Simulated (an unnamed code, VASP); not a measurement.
## C: VASP beside the unnamed code

INCAR

```
PREC = Accurate
ENCUT = 800
EDIFF = 1E-7
ISMEAR = 1
SIGMA = 0.1
LREAL = False
LASPH = True
NELM = 300
ALGO = All
ISIF = 3
LWAVE = False
LCHARG = False
GGA = CA
IBRION = 2
NSW = 80
EDIFFG = -0.01
GGA_COMPAT = False
NELMIN = 4
ISEARCH = 1
KPAR = 4
```

KPOINTS

```
Automatic mesh
0
Gamma
  9 9 1
```

Contents of POSCAR:

```
C
1.0
    2.4562275100      0.0000000000      0.0000000000
   -1.2281137500      2.1271554200      0.0000000000
    0.0000000000      0.0000000000     24.1339601700
C
4
Direct
    0.0000000000      0.0000000000      0.5704687700
    0.0000000000      0.0000000000      0.4295312300
    0.3333333300      0.6666666700      0.4295245600
    0.6666666700      0.3333333300      0.5704754400
```

Input for the unnamed code:

```yaml
crystal:
  lattice:
    - [2.45622751, 0.0, 0.0]
    - [-1.22811375, 2.12715542, 0.0]
    - [0.0, 0.0, 24.13396017]
  atoms:
    - { symbol: C, position: [0.0, 0.0, 0.57046877] }
    - { symbol: C, position: [0.0, 0.0, 0.42953123] }
    - { symbol: C, position: [0.33333333, 0.66666667, 0.42952456] }
    - { symbol: C, position: [0.66666667, 0.33333333, 0.57047544] }
basis:
  ecutwfc: 450.0
kpoints:
  mp_grid:
    grid: [9, 9, 1]
hamiltonian:
  xc: lda
  dispersion: none
scf:
  convergence:
    dr2_threshold: 1.0e-10
  occupations:
    method: methfessel_paxton
relax:
  cell: {}
```

Alike in both runs: task relaxation of cell and atoms; functional LDA; k mesh 9 × 9 × 1; no spin polarisation.

|  | VASP | unnamed code |
| --- | --- | --- |
| version | VASP 6.6.1 | unnamed code |
| potentials or method | VASP PAW LDA potentials, release 64 (C), cutoff 800 eV | plane waves, PAW |
| occupations | methfessel-paxton of order 1, width 0.1 eV | methfessel-paxton of order 1 |
| valence electrons in the cell | 16 | 16 |

```csv
,VASP,unnamed code,unnamed code less VASP
relaxed volume (Å³/atom),30.18,31.11,+0.925
relaxed length of the cell vector where the two differ most in proportion (Å),23.297,24.031,+0.7336
```

LDA's correlation is that of Perdew and Zunger in VASP and of Perdew and Wang (1992) in the unnamed code.
